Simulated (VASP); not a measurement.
Wanted: the native input for a VASP 6.6.1 run.

| Item | Value |
| --- | --- |
| Task | single point |
| Functional | PBE |
| Potentials or basis | VASP PAW PBE potentials, release 64 (Si, O) |
| Cutoff | 520 eV |
| k mesh | 2 × 2 × 1 |
| Occupations | fermi-dirac, width 0.05 eV |
| Spin | no spin polarisation |
| Dipole correction | no |
| Further INCAR settings | LREAL = Auto; ALGO = Normal; EDIFF = 1e-06; NBANDS = 122 |

The structure of Si13O24 (a cell with a defect) lies in POSCAR:

```
Si13O24
1.0
   -2.4550000000      4.2521850000      5.4000000000
    4.9100000000      0.0000000000      5.4000000000
    4.9100000000      8.5043690000      0.0000000000
Si O
13 24
Direct
    0.0878696925      0.5684927149      0.9531288931
    0.3804449599      0.9622754104      0.0303729351
    0.0093104486      0.0017976996      0.2765347141
    0.1251953995      0.5659029338      0.4490108555
    0.3955045022      0.9413895719      0.5399704185
   -0.0109217283      0.0042898765      0.7624337807
    0.6256946796     -0.0060700499      0.2069754345
    0.9147704460      0.4285038133      0.2979335482
    0.5194283120      0.5156127991      0.5226842489
    0.6006165628      0.0898791779      0.7015132176
    0.8821333806      0.4428649528      0.7775868699
    0.4724997959      0.5594076115     -0.0112373469
    0.5988745934      0.3952711474      0.1911296931
    0.3152763469      0.4616493939      0.9644301237
    0.1750211252      0.0816033193      0.1252815814
    0.9312115691      0.5174726901      0.1185817706
    0.6203423510      0.2202835749      0.1024684560
    0.9268348088      0.1866794505      0.3570133103
    0.5681574353      0.8860673795      0.1102131711
    0.3460230379      0.4647230732      0.4803212359
    0.1691630720      0.0497298909      0.6126838243
    0.9460291334      0.5273053110      0.5975328810
    0.6141176754      0.3212701024      0.6368862913
    0.9015419664      0.2023193299      0.8254111238
    0.5494787343      1.0090720064      0.5878553445
    0.8451814201      0.9247343206      0.2420264505
    0.7095773589      0.5673561596      0.3818506462
    0.4446617060      0.0022421829      0.3588860224
    0.1161566017      0.8042880279      0.3852393564
    0.4195711350      0.7004881242      0.6003377691
    0.1056819000      0.4667569889      0.3295540222
    0.8185976140      0.9534120157      0.7190091946
    0.6565318868      0.5702725577      0.8345866647
    0.4352675398      0.0905959787      0.8593551028
    0.0556634200      0.8098450985      0.8904485260
    0.3271613361      0.7720429231      0.0192707388
    0.0390331262      0.4759092812      0.8455270375
```

One way to write it, as run:

INCAR

```
  PREC = Accurate
  ENCUT = 520
  EDIFF = 1E-6
  ISMEAR = -1
  SIGMA = 0.05
  LREAL = Auto
  LASPH = T
  NELM = 120
  ALGO = Normal
  ISIF = 2
  LWAVE = F
  LCHARG = F
  GGA = PE
  NBANDS = 122
  GGA_COMPAT = F
```

KPOINTS

```
regular mesh
0
Gamma
  2 2 1
```

Potentials or basis: VASP PAW PBE potentials, release 64 (Si, O).

Run with:

```console
$ cat potpaw_PBE.64/Si/POTCAR potpaw_PBE.64/O/POTCAR > POTCAR
$ mpirun -np 1 vasp_std > vasp.out
```

It gave:

| Property | Result |
| --- | --- |
| Pressure | 6.0 GPa |
| Largest force | 0.151 eV/Å |
| Band gap on the k mesh | 1.85 eV |

Caveat: the k points lie up to 0.70 Å⁻¹ apart.

Wall time 11 min on 1 thread of Oxide Virtual Turin-like Processor, with other jobs on the host, peak memory 0.52 GiB.
